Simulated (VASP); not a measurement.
The system is Be2ZnTe2Se.

```xyz
6
Lattice="3.0362 -6.5321 0.0000 3.0362 6.5321 0.0000 0.0000 0.0000 3.4025" Properties=species:S:1:pos:R:3 pbc="T T T"
Be    3.0362   -1.5705    0.0000
Be    3.0362    1.5705    0.0000
Zn    0.0000    0.0000    0.0000
Te    1.5181   -3.2660    1.7012
Te    1.5181    3.2660    1.7012
Se    3.0362    0.0000    1.7012
```

The cell was generated, and may not be a known phase.

```yaml
Program: VASP 6.6.1
Task: relaxation of cell and atoms
Functional: PBE
Potentials_or_basis: VASP PAW PBE potentials, release 64 (Be, Zn, Te, Se)
Cutoff: 600 eV
k_mesh: 8 × 8 × 12
Occupations: gaussian, width 0.1 eV
Spin: no spin polarisation
```

At the start: pressure -0.1 GPa; volume 22.49 Å³/atom.

Q: How do energy, volume and symmetry change on relaxing?

A: Over 10 steps the energy falls by 3.2 meV/atom and the volume is 22.59 Å³/atom (+0.4 %); space group Cmmm (No. 65, to 0.1 Å) before and after.

The path:
| step | energy change (eV) | largest force (eV/Å) | pressure (GPa) | volume (Å³) |
| --- | --- | --- | --- | --- |
| 1 | 0.0000 | 0.0499 | -0.10 | 134.96 |
| 2 | -0.0111 | 0.0240 | 0.12 | 134.68 |
| 3 | -0.0163 | 0.0243 | 0.49 | 134.17 |
| 4 | -0.0168 | 0.0140 | 0.40 | 134.30 |
| 5 | -0.0168 | 0.0164 | 0.41 | 134.27 |
| 6 | -0.0189 | 0.0281 | -0.04 | 135.62 |
| 7 | -0.0189 | 0.0274 | 0.00 | 135.54 |
| 8 | -0.0189 | 0.0276 | -0.03 | 135.56 |
| 9 | -0.0190 | 0.0140 | -0.01 | 135.53 |
| 10 | -0.0190 | 0.0074 | 0.01 | 135.51 |

Final structure:
```yaml
crystal:
  lattice:
    - [3.10487, -6.53292, 0.00000]
    - [3.10487, 6.53292, 0.00000]
    - [0.00000, 0.00000, 3.34034]
  atoms:
    - { symbol: Be, position: [0.62044, 0.37956, 0.00000] }
    - { symbol: Be, position: [0.37956, 0.62044, 0.00000] }
    - { symbol: Zn, position: [0.00000, 0.00000, 0.00000] }
    - { symbol: Te, position: [0.50000, 0.00000, 0.50000] }
    - { symbol: Te, position: [0.00000, 0.50000, 0.50000] }
    - { symbol: Se, position: [0.50000, 0.50000, 0.50000] }
```

The PBE cell relaxation behind this (6 atoms in its input) needed 18 min on one MPI rank of Intel Xeon 6975P-C (Granite Rapids). Command: `mpirun -np 1 vasp_std > vasp.out`. The host was shared with other jobs.
